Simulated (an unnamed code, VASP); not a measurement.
**Two plane-wave programs on EuS**

Contents of POSCAR:

```
EuS
1.0
    0.0000000000      2.9785018700      2.9785018700
    2.9785018700      0.0000000000      2.9785018700
    5.9570037400      5.9570037400      0.0000000000
Eu S
2 2
Direct
    0.5000000000      0.5000000000      0.2500000000
    0.5000000000      0.5000000000      0.7500000000
    0.0000000000      0.0000000000      0.0000000000
    0.0000000000      0.0000000000      0.5000000000
```

INCAR.step1

```
ALGO = Normal
EDIFF = 1E-5
ENCUT = 800
GGA = PE
GGA_COMPAT = F
ISMEAR = 0
ISPIN = 2
LASPH = T
LCHARG = F
LDAU = T
LDAUJ = 0 0
LDAUL = 3 -1
LDAUTYPE = 2
LDAUU = 3 0
LMAXMIX = 6
LREAL = F
LWAVE = T
MAGMOM = 7 -7 0 0
NBANDS = 35
NELM = 200
PREC = Accurate
SIGMA = 0.05
```

File INCAR.step2:

```
ALGO = Normal
EDIFF = 1E-6
ENCUT = 800
GGA_COMPAT = F
ISIF = 2
ISMEAR = 0
ISPIN = 2
ISTART = 1
LASPH = T
LCHARG = F
LDAU = T
LDAUJ = 0 0
LDAUL = 3 -1
LDAUPRINT = 1
LDAUTYPE = 2
LDAUU = 3 0
LMAXMIX = 6
LMIXTAU = T
LORBIT = 11
LREAL = F
LWAVE = F
MAGMOM = 7 -7 0 0
METAGGA = R2SCAN
NBANDS = 35
NELM = 200
PREC = Accurate
SIGMA = 0.05
```

KPOINTS

```
k-points
0
Gamma
  6 6 6
```

Input for the unnamed code:

```yaml
crystal:
  lattice:
    - [0.0, 2.97850187, 2.97850187]
    - [2.97850187, 0.0, 2.97850187]
    - [5.95700374, 5.95700374, 0.0]
  atoms:
    - { symbol: Eu, position: [0.5, 0.5, 0.25], spin: 7.0 }
    - { symbol: S, position: [0.0, 0.0, 0.0] }
    - { symbol: Eu, position: [0.5, 0.5, 0.75], spin: -7.0 }
    - { symbol: S, position: [0.0, 0.0, 0.5] }
basis:
  ecutwfc: 500
  ecutrho_ratio: 4
kpoints:
  mp_grid: { grid: [6, 6, 6] }
hamiltonian:
  xc: r2scan
  hubbard:
    sites: [{ site: 0, l: f, u_eff: 3.0 }, { site: 2, l: f, u_eff: 3.0 }]
scf:
  occupations: { method: gaussian, width: 0.05 }
output:
  forces: true
  stress: true
  eigenvalues: true
  populations: true
  hubbard: { sites: [{ site: 0, l: f }, { site: 2, l: f }] }
  write_density: true
  write_potential: true
  elf: true
  volumetric_format: npy
magnetization:
  spin_polarized: true
```

Alike in both runs: task single point; functional r2SCAN; k mesh 6 × 6 × 6; occupations gaussian, width 0.05 eV; collinear spin; Hubbard terms Eu f U = 3.0 eV.

```csv
,VASP,unnamed code
version,VASP 6.6.1,unnamed code
potentials or method,"VASP PAW PBE potentials, release 64 (Eu, S)","scalar-relativistic, plane waves, PAW"
plane-wave cutoff (eV),800,500
valence electrons in the cell,46,46
```

|  | VASP | unnamed code | unnamed code less VASP |
| --- | --- | --- | --- |
| gap on the k mesh at the Fermi level (eV) | 0.30 | 0.69 | +0.385 |
| least direct gap on the mesh (eV) | 0.39 | 0.81 | +0.420 |
| pressure (GPa) | -0.2 | -0.1 | +0.11 |
| net moment per atom (μB) | 0.00 | 0.00 | 0.000 |
| size of the moment on the site where the two differ most (μB) | 6.61 | 6.88 | +0.270 |

VASP's potentials were made for PBE, not for r2SCAN. Site moments also hang on the region over which each program counts them. The programs project onto different local orbitals, so the same U acts differently, and such runs can settle in different states. The unnamed code's warnings: stability check not made.

Spin-orbit coupling is off throughout.

Cost of the runs:

|  | unnamed code | VASP |
| --- | --- | --- |
| wall time | 4.3 s | not given |
| run on | 4 threads | 1 core |
| processor | AMD EPYC 9B45 (Zen 5) | Intel Xeon 6975P-C (Granite Rapids) |
| launch command | `dft run input.yaml --threads 4 --pin off --max-ram 6144MiB --backend cpu --events-out ev --progress --plain --runs-dir out` | `mpirun -np 1 vasp_std > vasp.out` |

Each time is that of a single run on a host shared with other jobs, which can slow it. A run may also have computed things that aren't shown. The unnamed code was a development build. These times show the scale of the cost.
